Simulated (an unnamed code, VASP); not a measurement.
# Two plane-wave programs on CsBr

```
CELL_PARAMETERS angstrom
6.44696 0.00000 0.00000
-3.22348 5.58323 0.00000
0.00000 0.00000 7.20178
ATOMIC_POSITIONS crystal
Cs 0.33333 0.66667 0.93750
Cs 0.66667 0.33333 0.43750
Br 0.33333 0.66667 0.43750
Br 0.66667 0.33333 0.93750
```

Change from the starting cell: epitaxial_xy strain +3.7%.

Alike in both runs: task single point; functional r2SCAN; k mesh 6 × 6 × 4; no spin polarisation.

|  | VASP | unnamed code |
| --- | --- | --- |
| version | VASP 6.6.1 | unnamed code |
| potentials or method | VASP PAW PBE potentials, release 64 (Cs_sv, Br) | plane waves, PAW |
| plane-wave cutoff (eV) | 520 | 500 |
| occupations | gaussian, width 0.01 eV | fixed |
| valence electrons in the cell | 32 | 32 |

The unnamed code gave:

```
gap on the k mesh at the Fermi level (eV)                     : 4.55
pressure (GPa)                                                : -0.4
traceless stress, the component that is largest in VASP (GPa) : 0.40
```

**Question.** Which values does VASP return?

**Answer.** gap on the k mesh at the Fermi level (eV): 4.54; pressure (GPa): -0.4; traceless stress, the component that is largest in VASP (GPa): 0.42.

VASP's potentials were made for PBE, not for r2SCAN.

Spin-orbit coupling is off throughout.
